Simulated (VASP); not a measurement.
# Ba (P6_3/mmc) in VASP: further runs

The runs below take Ba through single point, with revPBE.

Program: VASP 6.6.1. These are calculated values, not measurements. Logs are shortened: lines on timing, memory, paths and dates and some standing lists are left out, and cuts for length are marked.

**1. The cell of the first run**

It takes space group P6_3/mmc (No. 194, hexagonal). The conventional cell has a = 4.567 Å, b = 4.567 Å, c = 7.493 Å, α = 90.00°, β = 90.00°, γ = 120.00°.

This isn't the form of Ba at room conditions, which is bcc.

**2. Single point, revPBE**

INCAR

```
SYSTEM = Ba
ALGO     = Normal         ! electronic algorithm
EDIFF    = 1E-7           ! SCF threshold, eV
ENCUT    = 520            ! plane-wave cutoff, eV
GGA      = RE             ! functional
ISIF     = 2              ! what is computed and relaxed
ISMEAR   = -1             ! smearing method
LASPH    = .TRUE.         ! aspherical terms in the spheres
LCHARG   = .FALSE.        ! write CHGCAR
LREAL    = .FALSE.        ! projectors in reciprocal space
LWAVE    = .FALSE.        ! write WAVECAR
NBANDS   = 17             ! bands
NELM     = 80             ! most SCF steps
PREC     = Accurate       ! precision mode
SIGMA    = 0.1            ! smearing width, eV
```

KPOINTS

```
k-points
0
G
  8 8 5
  0 0 0
```

POSCAR

```
Ba
1.0
    4.5672099839      0.0000000000      0.0000000000
   -2.2836049920      3.9553198705      0.0000000000
    0.0000000000      0.0000000000      7.4927587046
Ba
2
Direct
    0.3333333333      0.6666666667      0.2500000000
    0.6666666667      0.3333333333      0.7500000000
```

Potentials or basis: VASP PAW PBE potentials, release 64 (Ba_sv).

The run is started by

```bash
> cat potpaw_PBE.64/Ba_sv/POTCAR > POTCAR
> mpirun -np 1 vasp_std > vasp.out
```

OUTCAR:

```text
SYSTEM = Ba
   EDIFF = 1E-7
   ENCUT = 520
   GGA = RE
   ISIF = 2
   ISMEAR = -1
   LASPH = .TRUE.
   LREAL = .FALSE.
   NELM = 80
   PREC = Accurate

 ion  position               nearest neighbor table
   1  0.333  0.667  0.250-   2 4.58   2 4.58   2 4.58   2 4.58   2 4.58   2 4.58
   2  0.667  0.333  0.750-   1 4.58   1 4.58   1 4.58   1 4.58   1 4.58   1 4.58

  LATTYP: Found a hexagonal cell.
 ALAT       =     4.5672099839
 C/A-ratio  =     1.6405548970

  Lattice vectors:

 A1 = (   4.5672099839,   0.0000000000,   0.0000000000)
 A2 = (  -2.2836049920,   3.9553198705,   0.0000000000)
 A3 = (   0.0000000000,   0.0000000000,   7.4927587046)

Analysis of symmetry for initial positions (statically):
=====================================================================
 Subroutine PRICEL returns:
 Original cell was already a primitive cell.

 Routine SETGRP: Setting up the symmetry group for a
 hexagonal supercell.

 Subroutine GETGRP returns: Found 24 space group operations
 (whereof 12 operations were pure point group operations)
 out of a pool of 24 trial point group operations.

The static configuration has the point symmetry D_3d.
 The point group associated with its full space group is D_6h.

Analysis of symmetry for dynamics (positions and initial velocities):
=====================================================================
 Subroutine PRICEL returns:
 Original cell was already a primitive cell.

 Routine SETGRP: Setting up the symmetry group for a
 hexagonal supercell.

 Subroutine GETGRP returns: Found 24 space group operations
 (whereof 12 operations were pure point group operations)
 out of a pool of 24 trial point group operations.

The dynamic configuration has the point symmetry D_3d.
 The point group associated with its full space group is D_6h.

 Subroutine INISYM returns: Found 24 space group operations
 (whereof 12 operations are pure point group operations),
 and found     1 'primitive' translations

----------------------------------------------------------------------------------------

                                     Primitive cell

  volume of cell :     135.3550

  direct lattice vectors                    reciprocal lattice vectors
     4.567209984  0.000000000  0.000000000     0.218952052  0.126412026  0.000000000
    -2.283604992  3.955319870  0.000000000     0.000000000  0.252824053  0.000000000
     0.000000000  0.000000000  7.492758705     0.000000000  0.000000000  0.133462192
[... 83 lines left out ...]
   NELM   =     80;   NELMIN=  2; NELMDL= -5     # of ELM steps
   EDIFF  = 0.1E-06   stopping-criterion for ELM
   LREAL  =      F    real-space projection
   EDIFFG = 0.1E-05   stopping-criterion for IOM
   NSW    =      0    number of steps for IOM
   IBRION =     -1    ionic relax: 0-MD 1-quasi-New 2-CG
   NFREE  =      0    steps in history (QN), initial steepest desc. (CG)
   ISIF   =      2    stress and relaxation
   ISYM   =      2    0-nonsym 1-usesym 2-fastsym
   POTIM  = 0.5000    time-step for ionic-motion
   TEBEG  =    0.0;   TEEND  =   0.0 temperature during run
   PSTRESS=    0.0 pullay stress
   NELECT =      20.0000    total number of electrons
   NUPDOWN=      -1.0000    fix difference up-down
   EMIN   =  10.00;   EMAX   =-10.00  energy-range for DOS
   EFERMI =   0.00;   METHOD = LEGACY
   ISMEAR =    -1;   SIGMA  =   0.10  broadening in eV -4-tet -1-fermi 0-gaus
   EFERMI_NEDOS =   21; number of points for ismear=-14 and -15
   IALGO  =     38    algorithm
   IMIX   =      4    mixing-type and parameters
     AMIX     =   0.40;   BMIX     =  1.00
     AMIX_MAG =   1.60;   BMIX_MAG =  1.00
  volume/ion in A,a.u.               =      67.68       456.71
  Fermi-wavevector in a.u.,A,eV,Ry     =   0.865486  1.635531 10.191662  0.749066
  Thomas-Fermi vector in A             =   1.983736
   LORBIT       =      0    0 simple, 1 ext, 2 COOP (PROOUT), +10 PAW based schemes
   GGA     = RE    functional components
   LHFCALC =     F    Hartree Fock is set to
   AEXX    =    0.0000 exact exchange contribution
   IVDW    =     0    specifies the selected vdW correction
   LEPSILON=     F    determine dielectric tensor
   LRPA    =     F    only Hartree local field effects (RPA)
 non-spin polarized calculation
  energy-cutoff  :      520.00
  volume of cell :      135.36
 maximum number of plane-waves:      3688
 NGX is ok and might be reduce to    36

 number of electron      19.9999998 magnetization

 Free energy of the ion-electron system (eV)
  ---------------------------------------------------
  ext. energy  EPLUGINS =         0.00000000
  ---------------------------------------------------
  free energy    TOTEN  =        -3.46083057 eV

  energy without entropy =       -3.34397480  energy(sigma->0) =       -3.40240268

 E-fermi :   1.5243     XC(G=0):  -7.1002

 val. band max:        1.5146263843   @ k =   0.2500   0.2500   0.0000
 cond. band min:       1.5720867911   @ k =   0.2500   0.1250   0.0000
 fundamental gap:      0.0574604068
 Fermi energy:         1.5243199569

 k-point     1 :       0.0000    0.0000    0.0000
  band No.  band energies     occupation
      1     -27.5161      2.00000
      2     -27.4879      2.00000
      3     -12.8694      2.00000
      4     -12.5620      2.00000
      5     -12.5620      2.00000
      6     -12.5153      2.00000
[... 457 lines left out ...]
      4     -12.8099      2.00000
      5     -12.6368      2.00000
      6     -12.6066      2.00000
[... 9 lines left out ...]
     16       4.2746      0.00000
     17       4.9810      0.00000

 [... further k-points ...]

------------------------ aborting loop because EDIFF is reached ----------------------------------------

  FORCE on cell =-STRESS in cart. coord.  units (eV):
  Direction    XX          YY          ZZ          XY          YZ          ZX
  --------------------------------------------------------------------------------------
  -------------------------------------------------------------------------------------
  Total        0.0518505      0.0518505      0.0556288     -0.0000000      0.0000000      0.0000000
  in kB        0.6137472      0.6137472      0.6584695     -0.0000000      0.0000000      0.0000000
  external PRESSURE =       0.6286546 kB  Pullay stress =       0.0000000 kB

 VOLUME and BASIS-vectors are now :
 -----------------------------------------------------------------------------
  energy-cutoff  :      520.00
  volume of cell :      135.36
      direct lattice vectors                 reciprocal lattice vectors
     4.567209984  0.000000000  0.000000000     0.218952052  0.126412026  0.000000000
    -2.283604992  3.955319870  0.000000000     0.000000000  0.252824053  0.000000000
     0.000000000  0.000000000  7.492758705     0.000000000  0.000000000  0.133462192

 POSITION                                       TOTAL-FORCE (eV/Angst)
 -----------------------------------------------------------------------------------
     -0.00000      2.63688      1.87319        -0.000000     -0.000000      0.000000
      2.28360      1.31844      5.61957         0.000000      0.000000      0.000000
 -----------------------------------------------------------------------------------
    total drift:                               -0.000000      0.000000     -0.000000

  FREE ENERGIE OF THE ION-ELECTRON SYSTEM (eV)
  ---------------------------------------------------
  free  energy   TOTEN  =        -3.4608305680 eV

  energy  without entropy=       -3.3439747981  energy(sigma->0) =       -3.40240268
```

OSZICAR:

```text
N       E                     dE             d eps       ncg     rms          rms(c)
DAV:   1     0.145871408873E+03    0.14587E+03   -0.79493E+03  1020   0.937E+02
DAV:   2     0.768563633921E+01   -0.13819E+03   -0.13504E+03  1472   0.195E+02
DAV:   3    -0.294393024302E+01   -0.10630E+02   -0.10582E+02  1307   0.583E+01
DAV:   4    -0.345376234793E+01   -0.50983E+00   -0.50949E+00  1664   0.920E+00
DAV:   5    -0.345708864595E+01   -0.33263E-02   -0.33261E-02  1339   0.868E-01    0.217E+00
DAV:   6    -0.345828157416E+01   -0.11929E-02   -0.69893E-03  1399   0.732E-01    0.130E+00
DAV:   7    -0.346053734154E+01   -0.22558E-02   -0.15360E-02  1211   0.127E+00    0.652E-02
DAV:   8    -0.346079152756E+01   -0.25419E-03   -0.54890E-04  1670   0.162E-01    0.351E-02
DAV:   9    -0.346082332355E+01   -0.31796E-04   -0.26199E-05  1343   0.271E-02    0.954E-03
DAV:  10    -0.346083051249E+01   -0.71889E-05   -0.13239E-05  1376   0.269E-02    0.124E-03
DAV:  11    -0.346083086631E+01   -0.35382E-06   -0.93501E-07  1639   0.369E-03    0.104E-03
DAV:  12    -0.346083029629E+01    0.57002E-06   -0.11858E-07  1095   0.200E-03    0.646E-04
DAV:  13    -0.346083052905E+01   -0.23276E-06   -0.15045E-08   805   0.100E-03    0.985E-05
DAV:  14    -0.346083056805E+01   -0.38999E-07   -0.14439E-09   770   0.209E-04
   1 F= -.34608306E+01 E0= -.34024027E+01  d E =-.116856E+00
```

stdout:

```text
POSCAR found type information on POSCAR Ba
 POSCAR found :  1 types and       2 ions
 scaLAPACK will be used
 -----------------------------------------------------------------------------
|                                                                             |
|                                                                             |
|     You enforced a specific xc type in the INCAR file but a different       |
|     I HOPE YOU KNOW WHAT YOU ARE DOING!                                     |
|                                                                             |
 -----------------------------------------------------------------------------

 LDA part: xc-table for (Slater+PW92), standard interpolation
 POSCAR, INCAR and KPOINTS ok, starting setup
 FFT: planning ... GRIDC
 FFT: planning ... GRID_SOFT
 FFT: planning ... GRID
 WAVECAR not read
 entering main loop
```

Wall time 61 s (1 thread of Oxide Virtual Turin-like, shared host); peak memory 0.23 GiB.

Results:

* Free energy: -3.4608 eV
* Pressure: 0.1 GPa
* Band gap on the k mesh: zero (bands 10 and 11 overlap by 0.26 eV)

Levels at points of the mesh, in eV from the Fermi level:
| k point | band 6 | band 7 | band 8 | band 9 | band 10 | band 11 | band 12 | band 13 | band 14 | band 15 |
| --- | --- | --- | --- | --- | --- | --- | --- | --- | --- | --- |
| (0.00, 0.00, 0.00) | -14.04 | -14.04 | -14.04 | -2.73 | -0.92 | 0.83 | 1.68 | 1.71 | 1.71 | 2.10 |
| (0.50, 0.00, 0.00) | -14.17 | -14.12 | -14.09 | -0.72 | -0.37 | -0.15 | 0.45 | 1.27 | 1.61 | 1.75 |

Caveat: the PAW data sets were made with another functional, which shifts forces and pressure a little; spin-orbit coupling is left out, which moves the levels of the heavy elements.

**3. Single point, revPBE (59.56 Å³/atom)**

This run uses another cell than the first one, of 59.56 Å³/atom.

INCAR

```
  PREC = Accurate
  ENCUT = 520
  EDIFF = 1E-6
  ISMEAR = -1
  SIGMA = 0.1
  LREAL = F
  LASPH = T
  NELM = 80
  ALGO = Normal
  ISIF = 2
  LWAVE = F
  LCHARG = F
  GGA = RE
  NBANDS = 17
```

KPOINTS

```
regular mesh
0
Gamma
  9 9 5
```

POSCAR

```
Ba
1.0
    4.3766841217      0.0000000000      0.0000000000
   -2.1883420608      3.7903196337      0.0000000000
    0.0000000000      0.0000000000      7.1801905683
Ba
2
Direct
    0.3333333333      0.6666666667      0.2500000000
    0.6666666667      0.3333333333      0.7500000000
```

Potentials or basis: VASP PAW PBE potentials, release 64 (Ba_sv).

The run is started by

```bash
> cat potpaw_PBE.64/Ba_sv/POTCAR > POTCAR
> mpirun -np 1 vasp_std > vasp.out
```

It took 57 s on 1 thread of Oxide Virtual Turin-like, shared host; peak memory 0.23 GiB.

It converged, with:

* Free energy: -3.3980 eV
* Pressure: 1.2 GPa
* Band gap on the k mesh: zero (bands 10 and 11 overlap by 0.39 eV)

Levels at points of the mesh, in eV from the Fermi level:
```
           k point  band 7  band 8  band 9  band 10  band 11  band 12  band 13  band 14
(0.00, 0.00, 0.00)  -13.75  -13.75   -2.79    -0.97     1.19     1.80     1.83     1.83
```

Caveat: the PAW data sets were made with another functional, which shifts forces and pressure a little; spin-orbit coupling is left out, which moves the levels of the heavy elements.

The gap in the log of VASP goes by the Fermi energy; the results here count the filled bands.